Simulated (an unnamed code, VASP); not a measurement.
## Two plane-wave programs on CoSi2

```
Co Si
1.0
     4.13781    0.00000    0.00000
    -2.06890    3.58345    0.00000
     0.00000    0.00000    4.55159
Co Si
1 2
Direct
  0.00000 0.00000 0.00000
  0.33333 0.66667 0.50000
  0.66667 0.33333 0.50000
```

Alike in both runs: task relaxation of cell and atoms; functional PBE; k mesh 10 × 10 × 8; occupations fermi-dirac, width 0.08 eV; no spin polarisation.

|  | VASP | unnamed code |
| --- | --- | --- |
| version | VASP 6.6.1 | unnamed code |
| potentials or method | VASP PAW PBE potentials, release 64 (Co, Si) | PAW with the unnamed code's default frozen-core files, scalar-relativistic |
| plane-wave cutoff (eV) | 600 | 420 |
| valence electrons in the cell | 17 | 25 |

The unnamed code gave:

```
relaxed volume (Å³/atom)                                     : 12.54
relaxed cell length with the largest relative difference (Å) : 4.155
```

Estimate VASP's values.

relaxed volume (Å³/atom): 12.53; relaxed cell length with the largest relative difference (Å): 4.153.

VASP's potentials hold 17 valence electrons a cell and the unnamed code's 25, so a difference there can come from the potentials and not from the codes.

Noted on VASP's run: the volume moved by over 15 %.

Run times:

- unnamed code: 91 s of wall time on 1 thread of an Intel Xeon Platinum 8259CL (Skylake/Cascade Lake), started by `dft run input.yaml --threads 1 --pin off --max-ram 3072MiB --backend cpu --events-out ev --progress --plain --runs-dir out`.

Each run was timed once on a shared host, so it is rough. The unnamed code's time covers its whole relaxation, of 13 steps. The unnamed code was a development build. These times show the scale of the cost.
